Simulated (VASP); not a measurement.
Input of a VASP 6.6.1 run:

The input INCAR:

```
PREC     = Accurate       # precision mode
ENCUT    = 520            # plane-wave cutoff, eV
EDIFF    = 1E-6           # SCF threshold, eV
ISMEAR   = -1             # smearing method
SIGMA    = 0.08           # smearing width, eV
LREAL    = False          # projectors in reciprocal space
LASPH    = True           # aspherical terms in the spheres
NELM     = 150            # most SCF steps
ALGO     = Normal         # electronic algorithm
ISIF     = 2              # what is computed and relaxed
LWAVE    = False          # write WAVECAR
LCHARG   = True           # write CHGCAR
ISPIN    = 2              # spin polarisation
MAGMOM   = 3 0            # initial moments
LORBIT   = 11             # projections on sites
LMAXMIX  = 4              # l up to which the mixer works
GGA      = PE             # functional
LELF     = True           # ELF
LVHAR    = True         
NBANDS   = 18             # bands
```

Contents of KPOINTS:

```
regular mesh
0
Gamma
  16 16 16
```

File POSCAR:

```
FeO
1.0
    0.0000000000      2.1331878732      2.1331878732
    2.1331878732      0.0000000000      2.1331878732
    2.1331878732      2.1331878732      0.0000000000
Fe O
1 1
Direct
    0.0000000000      0.0000000000      0.0000000000
    0.5000000000      0.5000000000      0.5000000000
```

Potentials or basis: VASP PAW PBE potentials, release 64 (Fe, O).

Launch:

```bash
$ cat potpaw_PBE.64/Fe/POTCAR potpaw_PBE.64/O/POTCAR > POTCAR
$ mpirun -np 1 vasp_std > vasp.out
```

Task: What does it give for the band gap on the k mesh?

Result: Zero (filled and empty bands overlap).

Task: Predict the net moment.

Result: 4.00 μB per cell.

Task: What does it give for the pressure?

Result: 6.1 GPa.

Task: What does it give for the site moments?

Result: Fe +3.61; O +0.31 μB.

Caveat: the cell stands under pressure; a cell with one magnetic atom can't hold antiferromagnetic order, which such compounds often take; semilocal functionals often make such compounds metallic where correlation or magnetic order opens a gap, which also shifts bond lengths. With open d or f shells a metallic result of PBE can be an artefact of self-interaction; +U or a hybrid may open a gap.

Run time: the PBE single point behind this (2 atoms in its input) needed 87 s of wall time on one MPI rank of Intel Xeon Platinum 8375C (Ice Lake). The host was shared with other jobs.
